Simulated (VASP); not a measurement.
# Rh (Fm-3m) in VASP: a series of runs

Rh is run at these levels: PBE; tasks: single point.

Program: VASP 6.6.1. These are calculated values, not measurements. Logs are shortened: lines on timing, memory, paths and dates and some standing lists are left out, and cuts for length are marked.

### Step 1. The cell of the first run

The structure is cubic, space group Fm-3m (No. 225). The conventional cell has a = 3.978 Å, b = 3.978 Å, c = 3.978 Å, α = 90.00°, β = 90.00°, γ = 90.00°. Within 3.7 Å of Rh (site symmetry m-3m) lie 12 Rh at 2.81 Å.

### Step 2. Single point, PBE, collinear spin, ferromagnetic start (15.73 Å³/atom)

INCAR

```
SYSTEM = Rh
PREC = Accurate
ENCUT = 520
EDIFF = 1E-6
ISMEAR = 0
SIGMA = 0.15
LREAL = .FALSE.
LASPH = .TRUE.
NELM = 150
ALGO = Fast
ISIF = 2
LWAVE = .FALSE.
LCHARG = .FALSE.
ISPIN = 2
MAGMOM = 0.5
LORBIT = 11
NUPDOWN = 0.5
LMAXMIX = 4
GGA = PE
NBANDS = 18
```

KPOINTS

```
regular mesh
0
G
  22 22 22
  0 0 0
```

POSCAR

```
Rh
1.0
    0.0000000000      1.9887703994      1.9887703994
    1.9887703994      0.0000000000      1.9887703994
    1.9887703994      1.9887703994      0.0000000000
Rh
1
Direct
    0.0000000000      0.0000000000      0.0000000000
```

Potentials or basis: VASP PAW PBE potentials, release 64 (Rh_pv).

Started as:

```bash
$ cat potpaw_PBE.64/Rh_pv/POTCAR > POTCAR
$ mpirun -np 1 vasp_std > vasp.out
```

OUTCAR:

```text
SYSTEM = Rh
   PREC = Accurate
   ENCUT = 520
   EDIFF = 1E-6
   ISMEAR = 0
   LREAL = .FALSE.
   LASPH = .TRUE.
   NELM = 150
   ISIF = 2
   ISPIN = 2
   LORBIT = 11
   NUPDOWN = 0.5
   GGA = PE

 ion  position               nearest neighbor table
   1  0.000  0.000  0.000-

  LATTYP: Found a face centered cubic cell.
 ALAT       =     3.9775407988

  Lattice vectors:

 A1 = (   0.0000000000,   1.9887703994,   1.9887703994)
 A2 = (   1.9887703994,   0.0000000000,   1.9887703994)
 A3 = (   1.9887703994,   1.9887703994,   0.0000000000)

Analysis of symmetry for initial positions (statically):
=====================================================================
 Subroutine PRICEL returns:
 Original cell was already a primitive cell.

 Routine SETGRP: Setting up the symmetry group for a
 face centered cubic supercell.

 Subroutine GETGRP returns: Found 48 space group operations
 (whereof 48 operations were pure point group operations)
 out of a pool of 48 trial point group operations.

The static configuration has the point symmetry O_h .

Analysis of symmetry for dynamics (positions and initial velocities):
=====================================================================
 Subroutine PRICEL returns:
 Original cell was already a primitive cell.

 Routine SETGRP: Setting up the symmetry group for a
 face centered cubic supercell.

 Subroutine GETGRP returns: Found 48 space group operations
 (whereof 48 operations were pure point group operations)
 out of a pool of 48 trial point group operations.

The dynamic configuration has the point symmetry O_h .

Analysis of structural, dynamic, and magnetic symmetry:
=====================================================================
 Subroutine PRICEL returns:
 Original cell was already a primitive cell.

 Routine SETGRP: Setting up the symmetry group for a
 face centered cubic supercell.

 Subroutine GETGRP returns: Found 48 space group operations
 (whereof 48 operations were pure point group operations)
 out of a pool of 48 trial point group operations.

The overall configuration has the point symmetry O_h .

 Subroutine INISYM returns: Found 48 space group operations
 (whereof 48 operations are pure point group operations),
 and found     1 'primitive' translations

----------------------------------------------------------------------------------------

                                     Primitive cell

  volume of cell :      15.7320

  direct lattice vectors                    reciprocal lattice vectors
     0.000000000  1.988770399  1.988770399    -0.251411626  0.251411626  0.251411626
     1.988770399  0.000000000  1.988770399     0.251411626 -0.251411626  0.251411626
     1.988770399  1.988770399  0.000000000     0.251411626  0.251411626 -0.251411626

  length of vectors
     2.812546071  2.812546071  2.812546071     0.435457710  0.435457710  0.435457710

  position of ions in fractional coordinates (direct lattice)
     0.000000000  0.000000000  0.000000000

  ion indices of the primitive-cell ions
   primitive index   ion index
                 1           1

----------------------------------------------------------------------------------------

 KPOINTS: regular mesh

Automatic generation of k-mesh.
 Grid dimensions read from file:
 generate k-points for:   22   22   22

 Generating k-lattice:

  Cartesian coordinates                     Fractional coordinates (reciprocal lattice)
    -0.011427801  0.011427801  0.011427801     0.045454545  0.000000000  0.000000000
     0.011427801 -0.011427801  0.011427801     0.000000000  0.045454545  0.000000000
     0.011427801  0.011427801 -0.011427801     0.000000000  0.000000000  0.045454545

  Length of vectors
     0.019793532  0.019793532  0.019793532

  Shift w.r.t. Gamma in fractional coordinates (k-lattice)
     0.000000000  0.000000000  0.000000000

 Subroutine IBZKPT returns following result:
 ===========================================

 Found    328 irreducible k-points:

 Following reciprocal coordinates:
            Coordinates               Weight
  0.000000  0.000000  0.000000      1.000000
  0.045455  0.000000  0.000000      8.000000
  0.090909  0.000000  0.000000      8.000000
  0.136364  0.000000  0.000000      8.000000
  0.181818  0.000000  0.000000      8.000000
  0.227273  0.000000  0.000000      8.000000
[... 16 lines left out ...]
  0.500000  0.045455  0.000000     24.000000
 -0.454545  0.045455  0.000000     24.000000
 [... further k-points ...]
   k-points           NKPTS =    328   k-points in BZ     NKDIM =    328   number of bands    NBANDS=     18
   number of dos      NEDOS =    301   number of ions     NIONS =      1
   total plane-waves  NPLWV =  13824
   dimension x,y,z NGX =    24 NGY =   24 NGZ =   24
   dimension x,y,z NGXF=    48 NGYF=   48 NGZF=   48
   ions per type =               1
   NGX,Y,Z   is equivalent  to a cutoff of  14.19, 14.19, 14.19 a.u.
   NGXF,Y,Z  is equivalent  to a cutoff of  28.37, 28.37, 28.37 a.u.
 SYSTEM =  Rh
   PREC   = accura    normal or accurate (medium, high low for compatibility)
   ISTART =      0    job   : 0-new  1-cont  2-samecut
   ICHARG =      2    charge: 1-file 2-atom 10-const
   ISPIN  =      2    spin polarized calculation?
   LNONCOLLINEAR =      F non collinear calculations
   LSORBIT =      F    spin-orbit coupling
   LASPH  =      T    aspherical Exc in radial PAW
   ENCUT  =  520.0 eV  38.22 Ry    6.18 a.u.   5.23  5.23  5.23*2*pi/ulx,y,z
   NELM   =    150;   NELMIN=  2; NELMDL= -5     # of ELM steps
   EDIFF  = 0.1E-05   stopping-criterion for ELM
   LREAL  =      F    real-space projection
   EDIFFG = 0.1E-04   stopping-criterion for IOM
   NSW    =      0    number of steps for IOM
   IBRION =     -1    ionic relax: 0-MD 1-quasi-New 2-CG
   NFREE  =      0    steps in history (QN), initial steepest desc. (CG)
   ISIF   =      2    stress and relaxation
   ISYM   =      2    0-nonsym 1-usesym 2-fastsym
   POTIM  = 0.5000    time-step for ionic-motion
   TEBEG  =    0.0;   TEEND  =   0.0 temperature during run
   PSTRESS=    0.0 pullay stress
   NELECT =      15.0000    total number of electrons
   NUPDOWN=       0.5000    fix difference up-down
   EMIN   =  10.00;   EMAX   =-10.00  energy-range for DOS
   EFERMI =   0.00;   METHOD = LEGACY
   ISMEAR =     0;   SIGMA  =   0.15  broadening in eV -4-tet -1-fermi 0-gaus
   EFERMI_NEDOS =   21; number of points for ismear=-14 and -15
   IALGO  =     68    algorithm
   IMIX   =      4    mixing-type and parameters
     AMIX     =   0.40;   BMIX     =  1.00
     AMIX_MAG =   1.60;   BMIX_MAG =  1.00
  volume/ion in A,a.u.               =      15.73       106.16
  Fermi-wavevector in a.u.,A,eV,Ry     =   1.611303  3.044922 35.324779  2.596298
  Thomas-Fermi vector in A             =   2.706715
   LORBIT       =     11    0 simple, 1 ext, 2 COOP (PROOUT), +10 PAW based schemes
   GGA     = PE    functional components
   LHFCALC =     F    Hartree Fock is set to
   AEXX    =    0.0000 exact exchange contribution
   IVDW    =     0    specifies the selected vdW correction
   LEPSILON=     F    determine dielectric tensor
   LRPA    =     F    only Hartree local field effects (RPA)
 spin polarized calculation
 RMM-DIIS sequential band-by-band and
 Gauss-broadening in eV      SIGMA  =   0.15
  energy-cutoff  :      520.00
  volume of cell :       15.73
 maximum number of plane-waves:       444
 NGX is ok and might be reduce to    24

 number of electron      15.0000002 magnetization       0.5000000

 Free energy of the ion-electron system (eV)
  ---------------------------------------------------
  ext. energy  EPLUGINS =         0.00000000
  ---------------------------------------------------
  free energy    TOTEN  =        -7.11386288 eV

  energy without entropy =       -7.09279719  energy(sigma->0) =       -7.10333004

 E-fermi :   9.4665     XC(G=0): -13.1760

 val. band max:        9.6714608022   @ k =  -0.3182   0.3182   0.1364
 cond. band min:       9.4710867678   @ k =   0.5000   0.3636   0.1364
 fundamental gap:     -0.2003740344
 Fermi energy:         9.6754211965

 spin component 1

 k-point     1 :       0.0000    0.0000    0.0000
  band No.  band energies     occupation
      1     -36.7357      1.00000
      2     -36.7357      1.00000
      3     -36.7357      1.00000
      4       2.5729      1.00000
      5       6.9495      1.00000
      6       6.9495      1.00000
[... 10 lines left out ...]
     17      39.1370      0.00000
     18      39.1370      0.00000

 k-point     2 :       0.0455    0.0000    0.0000
  band No.  band energies     occupation
      1     -36.7451      1.00000
      2     -36.7370      1.00000
      3     -36.7370      1.00000
      4       2.6467      1.00000
      5       6.9206      1.00000
      6       6.9765      1.00000
[... 10 lines left out ...]
     17      38.9280      0.00000
     18      38.9280      0.00000

 k-point     3 :       0.0909    0.0000    0.0000
  band No.  band energies     occupation
      1     -36.7724      1.00000
      2     -36.7409      1.00000
      3     -36.7409      1.00000
      4       2.8626      1.00000
      5       6.8434      1.00000
      6       7.0508      1.00000
[... 10 lines left out ...]
     17      38.3071      0.00000
     18      38.4797      0.00000

 k-point     4 :       0.1364    0.0000    0.0000
  band No.  band energies     occupation
      1     -36.8153      1.00000
      2     -36.7469      1.00000
      3     -36.7469      1.00000
      4       3.2021      1.00000
      5       6.7466      1.00000
      6       7.1498      1.00000
[... 375 lines left out ...]
      4       4.4939      1.00000
      5       6.8712      1.00000
      6       6.9720      1.00000
[... 10 lines left out ...]
     17      38.7030      0.00000
     18      44.2507      0.00000

 k-point    23 :       0.5000    0.0455    0.0000
  band No.  band energies     occupation
      1     -37.1837      1.00000
      2     -36.8059      1.00000
      3     -36.8023      1.00000
      4       4.4710      1.00000
      5       6.8456      1.00000
      6       6.9363      1.00000
[... 10 lines left out ...]
     17      39.4271      0.00000
     18      44.9751      0.00000

 k-point    24 :      -0.4545    0.0455    0.0000
  band No.  band energies     occupation
      1     -37.1807      1.00000
      2     -36.8071      1.00000
      3     -36.8002      1.00000
      4       4.4764      1.00000
      5       6.8581      1.00000
      6       6.9358      1.00000
[... 10 lines left out ...]
     17      39.2917      0.00000
     18      45.1212      0.00000

 [... further k-points ...]

 spin component 2

 k-point     1 :       0.0000    0.0000    0.0000
  band No.  band energies     occupation
      1     -36.3247      1.00000
      2     -36.3247      1.00000
      3     -36.3247      1.00000
      4       2.6306      1.00000
      5       7.2859      1.00000
      6       7.2859      1.00000
[... 10 lines left out ...]
     17      39.2377      0.00000
     18      39.2377      0.00000

 k-point     2 :       0.0455    0.0000    0.0000
  band No.  band energies     occupation
      1     -36.3342      1.00000
      2     -36.3260      1.00000
      3     -36.3260      1.00000
      4       2.7044      1.00000
      5       7.2554      1.00000
      6       7.3132      1.00000
[... 10 lines left out ...]
     17      39.0312      0.00000
     18      39.0312      0.00000

 k-point     3 :       0.0909    0.0000    0.0000
  band No.  band energies     occupation
      1     -36.3619      1.00000
      2     -36.3299      1.00000
      3     -36.3299      1.00000
      4       2.9207      1.00000
      5       7.1733      1.00000
      6       7.3886      1.00000
[... 10 lines left out ...]
     17      38.4161      0.00000
     18      38.5326      0.00000

 k-point     4 :       0.1364    0.0000    0.0000
  band No.  band energies     occupation
      1     -36.4054      1.00000
      2     -36.3360      1.00000
      3     -36.3360      1.00000
      4       3.2623      1.00000
      5       7.0677      1.00000
      6       7.4896      1.00000
[... 375 lines left out ...]
      4       4.7165      1.00000
      5       7.2196      1.00000
      6       7.3229      1.00000
[... 10 lines left out ...]
     17      38.7655      0.00000
     18      44.4503      0.00000

 k-point    23 :       0.5000    0.0455    0.0000
  band No.  band energies     occupation
      1     -36.7785      1.00000
      2     -36.3956      1.00000
      3     -36.3920      1.00000
      4       4.6972      1.00000
      5       7.1934      1.00000
      6       7.2870      1.00000
[... 10 lines left out ...]
     17      39.4915      0.00000
     18      45.1802      0.00000

 k-point    24 :      -0.4545    0.0455    0.0000
  band No.  band energies     occupation
      1     -36.7755      1.00000
      2     -36.3968      1.00000
      3     -36.3898      1.00000
      4       4.7019      1.00000
      5       7.2059      1.00000
      6       7.2867      1.00000
[... 10 lines left out ...]
     17      39.3563      0.00000
     18      45.3184      0.00000

 [... further k-points ...]
[... 5 lines left out ...]
  --------------------------------------------------------------------------------------
  -------------------------------------------------------------------------------------
  Total       -1.9749593     -1.9749593     -1.9749593      0.0000000      0.0000000      0.0000000
  in kB     -201.1336806   -201.1336806   -201.1336806      0.0000000      0.0000000      0.0000000
  external PRESSURE =    -201.1336806 kB  Pullay stress =       0.0000000 kB

 VOLUME and BASIS-vectors are now :
 -----------------------------------------------------------------------------
  energy-cutoff  :      520.00
  volume of cell :       15.73
      direct lattice vectors                 reciprocal lattice vectors
     0.000000000  1.988770399  1.988770399    -0.251411626  0.251411626  0.251411626
     1.988770399  0.000000000  1.988770399     0.251411626 -0.251411626  0.251411626
     1.988770399  1.988770399  0.000000000     0.251411626  0.251411626 -0.251411626

 POSITION                                       TOTAL-FORCE (eV/Angst)
 -----------------------------------------------------------------------------------
      0.00000      0.00000      0.00000         0.000000      0.000000      0.000000
 -----------------------------------------------------------------------------------
    total drift:                               -0.000000      0.000000      0.000000

  FREE ENERGIE OF THE ION-ELECTRON SYSTEM (eV)
  ---------------------------------------------------
  free  energy   TOTEN  =        -7.1138628844 eV

  energy  without entropy=       -7.0927971895  energy(sigma->0) =       -7.10333004

 total charge

# of ion       s       p       d       tot
------------------------------------------
    1        0.360   6.221   6.999  13.580

 magnetization (x)

# of ion       s       p       d       tot
------------------------------------------
    1       -0.001  -0.001   0.504   0.502
```

It took 3.3 min on 1 thread of Oxide Virtual Turin-like, shared host; peak memory 0.22 GiB.

What came out:

- Free energy: -7.1139 eV
- Pressure: -20.1 GPa
- Net moment: 0.50 μB per cell
- Site moments: Rh +0.50 μB
- Valence electrons inside the program's atomic spheres: Rh 13.58

Caveat: the cell stands under tension; the total moment is fixed, so each spin has its own Fermi level and the state may be an excited one.

(Continued in part 2 of 2.)
